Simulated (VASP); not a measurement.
# Nb (Fm-3m) in VASP: single point with PBE

Aim: the single point of Nb with PBE.

Everything below comes from runs of VASP 6.6.1. Logs are shortened: lines on timing, memory, paths and dates and some standing lists are left out, and cuts for length are marked.

## Step 1: The cell of the first run

It takes space group Fm-3m (No. 225, cubic). Conventional cell: a = 4.219 Å, b = 4.219 Å, c = 4.219 Å, α = 90.00°, β = 90.00°, γ = 90.00°. Nb (site symmetry m-3m) has 12 Nb at 2.98 Å within 3.9 Å.

This isn't the form of Nb at room conditions, which is bcc.

## Step 2: Single point, PBE

INCAR reads:

```
ALGO = Normal ; EDIFF = 1E-6
ENCUT = 500 ; GGA = PE
GGA_COMPAT = F ; ISIF = 2
ISMEAR = -1 ; LASPH = T
LCHARG = F ; LREAL = F
LWAVE = F ; NBANDS = 12
NELM = 120 ; PREC = Accurate
SIGMA = 0.05
```

KPOINTS reads:

```
k-points
0
Gamma
  18 18 18
```

POSCAR reads:

```
Nb
1.0
    0.0000000000      2.1092793675      2.1092793675
    2.1092793675      0.0000000000      2.1092793675
    2.1092793675      2.1092793675      0.0000000000
Nb
1
Direct
    0.0000000000      0.0000000000      0.0000000000
```

Potentials or basis: VASP PAW PBE potentials, release 64 (Nb_sv).

The run is started by

```
cat potpaw_PBE.64/Nb_sv/POTCAR > POTCAR
mpirun -np 1 vasp_std > vasp.out
```

OUTCAR:

```text
EDIFF = 1E-6
   ENCUT = 500
   GGA = PE
   ISIF = 2
   ISMEAR = -1
   LASPH = T
   LREAL = F
   NELM = 120
   PREC = Accurate

 ion  position               nearest neighbor table
   1  0.000  0.000  0.000-

  LATTYP: Found a face centered cubic cell.
 ALAT       =     4.2185587350

  Lattice vectors:

 A1 = (   0.0000000000,   2.1092793675,   2.1092793675)
 A2 = (   2.1092793675,   0.0000000000,   2.1092793675)
 A3 = (   2.1092793675,   2.1092793675,   0.0000000000)

Analysis of symmetry for initial positions (statically):
=====================================================================
 Subroutine PRICEL returns:
 Original cell was already a primitive cell.

 Routine SETGRP: Setting up the symmetry group for a
 face centered cubic supercell.

 Subroutine GETGRP returns: Found 48 space group operations
 (whereof 48 operations were pure point group operations)
 out of a pool of 48 trial point group operations.

The static configuration has the point symmetry O_h .

Analysis of symmetry for dynamics (positions and initial velocities):
=====================================================================
 Subroutine PRICEL returns:
 Original cell was already a primitive cell.

 Routine SETGRP: Setting up the symmetry group for a
 face centered cubic supercell.

 Subroutine GETGRP returns: Found 48 space group operations
 (whereof 48 operations were pure point group operations)
 out of a pool of 48 trial point group operations.

The dynamic configuration has the point symmetry O_h .

 Subroutine INISYM returns: Found 48 space group operations
 (whereof 48 operations are pure point group operations),
 and found     1 'primitive' translations

----------------------------------------------------------------------------------------

                                     Primitive cell

  volume of cell :      18.7686

  direct lattice vectors                    reciprocal lattice vectors
     0.000000000  2.109279368  2.109279368    -0.237047784  0.237047784  0.237047784
     2.109279368  0.000000000  2.109279368     0.237047784 -0.237047784  0.237047784
     2.109279368  2.109279368  0.000000000     0.237047784  0.237047784 -0.237047784

  length of vectors
     2.982971488  2.982971488  2.982971488     0.410578806  0.410578806  0.410578806

  position of ions in fractional coordinates (direct lattice)
     0.000000000  0.000000000  0.000000000

  ion indices of the primitive-cell ions
   primitive index   ion index
                 1           1

[... 81 lines left out ...]
   PSTRESS=    0.0 pullay stress
   NELECT =      13.0000    total number of electrons
   NUPDOWN=      -1.0000    fix difference up-down
   EMIN   =  10.00;   EMAX   =-10.00  energy-range for DOS
   EFERMI =   0.00;   METHOD = LEGACY
   ISMEAR =    -1;   SIGMA  =   0.05  broadening in eV -4-tet -1-fermi 0-gaus
   EFERMI_NEDOS =   21; number of points for ismear=-14 and -15
   IALGO  =     38    algorithm
   IMIX   =      4    mixing-type and parameters
     AMIX     =   0.40;   BMIX     =  1.00
     AMIX_MAG =   1.60;   BMIX_MAG =  1.00
  volume/ion in A,a.u.               =      18.77       126.66
  Fermi-wavevector in a.u.,A,eV,Ry     =   1.448478  2.737226 28.546220  2.098088
  Thomas-Fermi vector in A             =   2.566314
   LORBIT       =      0    0 simple, 1 ext, 2 COOP (PROOUT), +10 PAW based schemes
   GGA     = PE    functional components
   LHFCALC =     F    Hartree Fock is set to
   AEXX    =    0.0000 exact exchange contribution
   IVDW    =     0    specifies the selected vdW correction
   LEPSILON=     F    determine dielectric tensor
   LRPA    =     F    only Hartree local field effects (RPA)
 non-spin polarized calculation
  energy-cutoff  :      500.00
  volume of cell :       18.77
 maximum number of plane-waves:       531
 NGX is ok and might be reduce to    24

 number of electron      13.0000001 magnetization

 Free energy of the ion-electron system (eV)
  ---------------------------------------------------
  ext. energy  EPLUGINS =         0.00000000
  ---------------------------------------------------
  free energy    TOTEN  =        -9.90017824 eV

  energy without entropy =       -9.88847753  energy(sigma->0) =       -9.89432789

 E-fermi :  10.9715     XC(G=0): -12.2921

 val. band max:       10.9445227977   @ k =   0.4444   0.3333   0.1111
 cond. band min:      10.9772515849   @ k =   0.0556   0.0000   0.0000
 fundamental gap:      0.0327287872
 Fermi energy:        10.9715224577

 k-point     1 :       0.0000    0.0000    0.0000
  band No.  band energies     occupation
      1     -43.8307      2.00000
      2     -19.2182      2.00000
      3     -19.2182      2.00000
      4     -19.2182      2.00000
      5       4.7393      2.00000
      6      11.0681      0.25335
      7      11.0681      0.25335
      8      11.0681      0.25335
      9      13.6612      0.00000
     10      13.6612      0.00000
     11      22.7845      0.00000
     12      27.5624      0.00000
[... 331 lines left out ...]
 k-point    24 :      -0.2222    0.0556    0.0000
  band No.  band energies     occupation
      1     -43.7368      2.00000
      2     -19.8003      2.00000
      3     -19.3313      2.00000
      4     -19.2786      2.00000
      5       6.5485      2.00000
      6      10.1727      2.00000
      7      11.4166      0.00027
      8      11.5366      0.00002
      9      13.2615      0.00000
     10      14.1086      0.00000
     11      23.5792      0.00000
     12      26.1082      0.00000

 [... further k-points ...]

------------------------ aborting loop because EDIFF is reached ----------------------------------------

  FORCE on cell =-STRESS in cart. coord.  units (eV):
  Direction    XX          YY          ZZ          XY          YZ          ZX
  --------------------------------------------------------------------------------------
  -------------------------------------------------------------------------------------
  Total       -0.0440586     -0.0440586     -0.0440586     -0.0000000      0.0000000     -0.0000000
  in kB       -3.7610463     -3.7610463     -3.7610463     -0.0000000      0.0000000     -0.0000000
  external PRESSURE =      -3.7610463 kB  Pullay stress =       0.0000000 kB

 VOLUME and BASIS-vectors are now :
 -----------------------------------------------------------------------------
  energy-cutoff  :      500.00
  volume of cell :       18.77
      direct lattice vectors                 reciprocal lattice vectors
     0.000000000  2.109279368  2.109279368    -0.237047784  0.237047784  0.237047784
     2.109279368  0.000000000  2.109279368     0.237047784 -0.237047784  0.237047784
     2.109279368  2.109279368  0.000000000     0.237047784  0.237047784 -0.237047784

 POSITION                                       TOTAL-FORCE (eV/Angst)
 -----------------------------------------------------------------------------------
      0.00000      0.00000      0.00000         0.000000      0.000000      0.000000
 -----------------------------------------------------------------------------------
    total drift:                               -0.000000      0.000000     -0.000000

  FREE ENERGIE OF THE ION-ELECTRON SYSTEM (eV)
  ---------------------------------------------------
  free  energy   TOTEN  =        -9.9001782406 eV

  energy  without entropy=       -9.8884775328  energy(sigma->0) =       -9.89432789
```

OSZICAR:

```text
N       E                     dE             d eps       ncg     rms          rms(c)
DAV:   1     0.113694921536E+03    0.11369E+03   -0.71768E+03  4704   0.105E+03
DAV:   2    -0.566427071112E+01   -0.11936E+03   -0.11521E+03  5052   0.382E+02
DAV:   3    -0.100661763992E+02   -0.44019E+01   -0.42146E+01  6736   0.632E+01
DAV:   4    -0.103567703611E+02   -0.29059E+00   -0.28844E+00  6640   0.147E+01
DAV:   5    -0.103667184530E+02   -0.99481E-02   -0.99436E-02  6872   0.222E+00    0.665E+00
DAV:   6    -0.994642309657E+01    0.42030E+00   -0.65983E-01  7396   0.101E+01    0.235E+00
DAV:   7    -0.989549264231E+01    0.50930E-01   -0.20322E-01  7688   0.554E+00    0.101E+00
DAV:   8    -0.990011898491E+01   -0.46263E-02   -0.12974E-02  5612   0.149E+00    0.473E-02
DAV:   9    -0.990016438732E+01   -0.45402E-04   -0.93031E-04  7936   0.323E-01    0.390E-02
DAV:  10    -0.990018246165E+01   -0.18074E-04   -0.16511E-05  5644   0.565E-02    0.145E-02
DAV:  11    -0.990017832626E+01    0.41354E-05   -0.74392E-06  6004   0.460E-02    0.239E-03
DAV:  12    -0.990017824060E+01    0.85657E-07   -0.37439E-07  3604   0.627E-03
   1 F= -.99001782E+01 E0= -.98943279E+01  d E =-.117007E-01
```

stdout:

```text
POSCAR found type information on POSCAR Nb
 POSCAR found :  1 types and       1 ions
 scaLAPACK will be used
 LDA part: xc-table for (Slater+PW92), standard interpolation
 POSCAR, INCAR and KPOINTS ok, starting setup
 FFT: planning ... GRIDC
 FFT: planning ... GRID_SOFT
 FFT: planning ... GRID
 WAVECAR not read
 entering main loop
```

It took 32 s on 1 thread of Intel Xeon (Emerald Rapids), shared host; peak memory 0.17 GiB.

What came out:

| Quantity | Value |
| --- | --- |
| Free energy | -9.9002 eV |
| Pressure | -0.4 GPa |
| Band gap on the k mesh | zero (an odd number of electrons rules out a gap without spin polarisation) |

Levels at points of the mesh, in eV from the Fermi level:
```
           k point  band 2  band 3  band 4  band 5  band 6  band 7  band 8  band 9  band 10  band 11
(0.00, 0.00, 0.00)  -30.19  -30.19  -30.19   -6.23    0.10    0.10    0.10    2.69     2.69    11.81
(0.50, 0.00, 0.00)  -31.38  -30.34  -30.34   -3.84   -0.09   -0.09    1.36    4.65     4.65    10.44
(0.50, 0.50, 0.00)  -31.30  -30.61  -30.61   -4.06   -3.32    3.58    4.63    5.21     5.21    11.25
```

The gap in the log of VASP goes by the Fermi energy; the results here count the filled bands.